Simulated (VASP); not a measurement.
Crystal: HPbNO4.

```
H Pb N O
1.0
     4.20407    0.00000    0.00000
     2.02172    3.83952    0.00000
     2.04686    1.27900    6.28132
H Pb N O
1 1 1 4
Direct
  0.89145 0.68202 0.62796
  0.14426 0.92872 0.88352
  0.25670 0.28861 0.30171
  0.83108 0.65056 0.78405
  0.38694 0.22380 0.11295
  0.31104 0.03576 0.45856
  0.07726 0.60633 0.32275
```

```yaml
Program: VASP 6.6.1
Task: relaxation of cell and atoms
Functional: PBEsol
Potentials_or_basis: VASP PAW PBE potentials, release 64 (H, Pb_d, N, O)
Cutoff: 800 eV
k_mesh: 5 × 5 × 3
Occupations: fermi-dirac, width 0.05 eV
Spin: no spin polarisation
```

At the start: pressure -2.1 GPa; volume 14.48 Å³/atom.

Where does the relaxation end?

Over 47 steps the energy falls by 7.9 meV/atom and the volume is 13.54 Å³/atom (-6.6 %); space group P1 (No. 1, to 0.1 Å) before and after.

Step by step:
```
step  energy change (eV)  largest force (eV/Å)  pressure (GPa)  volume (Å³)
   1              0.0000                0.3709           -2.08       101.39
   3             -0.0223                0.6274           -0.95        98.98
   5             -0.0446                0.2678            0.17        95.88
   7             -0.0457                0.1176            0.01        95.83
   9             -0.0479                0.1372           -0.11        95.78
  11             -0.0483                0.2067           -0.18        95.75
  13             -0.0496                0.0949           -0.14        95.66
  15             -0.0500                0.2296           -0.10        95.58
  17             -0.0513                0.0902           -0.07        95.38
  19             -0.0518                0.1206           -0.18        95.23
  21             -0.0531                0.0826           -0.04        94.89
  23             -0.0540                0.1050            0.11        94.30
  25             -0.0542                0.0323            0.14        94.38
  27             -0.0545                0.0498            0.10        94.51
  29             -0.0548                0.0430           -0.04        94.72
  31             -0.0549                0.0160           -0.06        94.80
  33             -0.0549                0.0225           -0.03        94.78
  35             -0.0550                0.0435            0.00        94.71
  37             -0.0550                0.0207            0.02        94.68
  39             -0.0550                0.0133            0.03        94.67
  41             -0.0550                0.0134            0.01        94.68
  43             -0.0550                0.0179            0.00        94.69
  45             -0.0551                0.0222           -0.01        94.74
  47             -0.0551                0.0091           -0.02        94.75
```

Final structure:
```xyz
7
Lattice="4.1365 0.0098 0.0045 1.9983 3.7058 -0.0231 2.0238 1.1966 6.1827" Properties=species:S:1:pos:R:3 pbc="T T T"
H     6.3233    3.2601    3.8103
Pb    4.2385    4.5378    5.4372
N     2.2495    1.4334    1.8834
O     6.3240    3.3475    4.8008
O     2.2736    0.9368    0.7042
O     2.2794    0.6672    2.8740
O     2.1942    2.6817    2.0112
```

Caveat: the standard files for N, O and F lose accuracy on very short bonds; the PAW data sets were made with another functional, which shifts forces and pressure a little.

Run time: the PBEsol cell relaxation behind this (7 atoms in its input) needed 65 min of wall time on 4 MPI ranks of Intel Xeon Platinum 8259CL (Skylake/Cascade Lake). The command was `mpirun -np 4 vasp_std > vasp.out`. The host was shared with other jobs, which can slow a run.
